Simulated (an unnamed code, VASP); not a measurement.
## One calculation of WS2, two programs

Contents of POSCAR:

```
WS2
1.0
    3.1810953945      0.0000000000      0.0000000000
   -1.5905476972      2.7549094235      0.0000000000
    0.0000000000      0.0000000000     16.4422177486
W S
1 2
Direct
    0.3333333333      0.6666666667      0.0000000000
    0.6666666667      0.3333333333      0.9051868860
    0.6666666667      0.3333333333      0.0948131140
```

Contents of INCAR.step1:

```
PREC = Accurate
ENCUT = 520
ISMEAR = 0
SIGMA = 0.02
LREAL = F
LASPH = T
NELM = 80
NBANDS = 20
GGA = PE
ALGO = Normal
EDIFF = 1E-4
LWAVE = T
LCHARG = F
```

Contents of INCAR.step2:

```
PREC = Accurate
ENCUT = 520
EDIFF = 1E-6
ISMEAR = 0
SIGMA = 0.02
LREAL = F
LASPH = T
NELM = 80
ALGO = Normal
ISIF = 2
LWAVE = F
LCHARG = F
METAGGA = R2SCAN
LMIXTAU = T
NBANDS = 20
ISTART = 1
```

The input KPOINTS:

```
Automatic mesh
0
Gamma
  12 12 2
```

Input for the unnamed code:

```yaml
crystal:
  lattice:
    - [3.1810953945, 0.0, 0.0]
    - [-1.5905476972, 2.7549094235, 0.0]
    - [0.0, 0.0, 16.4422177486]
  atoms:
    - { symbol: W, position: [0.3333333333, 0.6666666667, 0.0] }
    - { symbol: S, position: [0.6666666667, 0.3333333333, 0.905186886] }
    - { symbol: S, position: [0.6666666667, 0.3333333333, 0.094813114] }
basis:
  ecutwfc: 500
kpoints:
  mp_grid: { grid: [12, 12, 2] }
  band_path: { path: [VBM, CBM], npoints: 2 }
hamiltonian:
  xc: r2scan
scf:
  occupations: { method: gaussian, width: 0.02 }
output:
  forces: true
  stress: true
  eigenvalues: true
checkpoint:
  read: start.run
  write: ck
  compress: false
  write_wavefunctions: false
  write_every: 100000
```

Alike in both runs: task single point; functional r2SCAN; k mesh 12 × 12 × 2; occupations gaussian, width 0.02 eV; no spin polarisation.

|  | VASP | unnamed code |
| --- | --- | --- |
| version | VASP 6.6.1 | unnamed code |
| potentials or method | VASP PAW PBE potentials, release 64 (W_sv, S) | scalar-relativistic, plane waves, PAW |
| plane-wave cutoff (eV) | 520 | 500 |
| valence electrons in the cell | 26 | 26 |

|  | VASP | unnamed code | unnamed code less VASP |
| --- | --- | --- | --- |
| gap on the k mesh at the Fermi level (eV) | 1.91 | 1.89 | -0.015 |
| least direct gap on the mesh (eV) | 1.93 | 1.92 | -0.004 |
| rms of the force components (eV/Å) | 0.013 | 0.002 | -0.0106 |

VASP's potentials were made for PBE, not for r2SCAN. Atom by atom the forces differ by 0.011 eV/Å (rms over components).

Spin-orbit coupling is off throughout.

Run times:

- unnamed code: 27 s of wall time on 1 thread of an Intel Xeon at 2.7 GHz, started by `dft run input.yaml --threads 1 --pin off --max-ram 2560MiB --backend cpu --events-out ev --progress --plain --runs-dir out`.

Each run was timed once on a shared host, so it is rough. A time includes anything else that the run computed. The unnamed code was a development build.
